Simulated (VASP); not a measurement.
Set up this calculation in VASP 6.6.1, as the native input.

```
Task                   : single point
Functional             : PBE
Potentials or basis    : VASP PAW PBE potentials, release 64 (Ta_pv)
Cutoff                 : 500 eV
k mesh                 : 20 × 20 × 20
Occupations            : fermi-dirac, width 0.1 eV
Spin                   : no spin polarisation
Dipole correction      : no
Further INCAR settings : ALGO = Normal; EDIFF = 1e-06; NBANDS = 12
```

The structure of Ta lies in POSCAR:

```
Ta
1.0
    1.6602010776      1.6602010776      1.6602010776
   -1.6602010776      1.6602010776      1.6602010776
   -1.6602010776     -1.6602010776      1.6602010776
Ta
1
Direct
    0.0000000000      0.0000000000      0.0000000000
```

These files were run (other wordings do the same):

INCAR

```
PREC = Accurate
ENCUT = 500
EDIFF = 1E-6
ISMEAR = -1
SIGMA = 0.1
LREAL = False
LASPH = True
NELM = 120
ALGO = Normal
ISIF = 2
LWAVE = False
LCHARG = False
GGA = PE
NBANDS = 12
GGA_COMPAT = False
```

KPOINTS

```
regular mesh
0
Gamma
  20 20 20
```

Potentials or basis: VASP PAW PBE potentials, release 64 (Ta_pv).

Command:

```console
$ cat potpaw_PBE.64/Ta_pv/POTCAR > POTCAR
$ mpirun -np 1 vasp_std > vasp.out
```

Results of the run:

| Item | Value |
| --- | --- |
| Pressure | 0.1 GPa |
| Band gap on the k mesh | zero (an odd number of electrons rules out a gap without spin polarisation) |

Caveat: spin-orbit coupling is left out, which moves the levels of the heavy elements.

Wall time 54 s on 1 thread of Intel(R) Xeon(R) Processor (Emerald Rapids) (shared host), peak memory 0.18 GiB.
